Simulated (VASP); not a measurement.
Crystal: CaO.

```
Ca O
1.0
     0.00000    2.57284    2.60673
     2.57284    0.00000    2.60673
     2.57284    2.57284    0.00000
Ca O
1 1
Direct
  0.00000 0.00000 0.00000
  0.25000 0.25000 0.25000
```

This cell differs from its parent crystal: biaxial xy strain -1.3%.

Base run:

| Item | Value |
| --- | --- |
| Program | VASP 6.6.1 |
| Functional | r2SCAN |
| Potentials or basis | VASP PAW PBE potentials, release 64 (Ca_sv, O) |
| Cutoff | 520 eV |
| k mesh | 8 × 8 × 8 |
| Occupations | gaussian, width 0.01 eV |
| Spin | no spin polarisation |

Its results: band gap on the k mesh 3.81 eV (least direct gap 4.50 eV); pressure 3.3 GPa.

The run is repeated on the same cell with these changes: functional from r2SCAN to PBE; occupations from gaussian, width 0.01 eV to fermi-dirac, width 0.02 eV. What comes out?

Band gap on the k mesh 3.41 eV (least direct gap 4.09 eV); pressure 4.1 GPa.

Caveats: the cell stands under pressure; the structure was generated, so it needn't be the stable form of CaO; the PAW data sets were made with another functional, which shifts forces and pressure a little (at least some runs).

A k mesh can miss the band edges.

Wall time of the runs with 2 atoms in the input: PBE single point, 30 s; r2SCAN single point, 86 s. They ran on one MPI rank of Intel Xeon Platinum 8488C (Sapphire Rapids). Launch command: `mpirun -np 1 vasp_std > vasp.out`. Each time covers all that its run computed. The hosts were shared with other jobs.
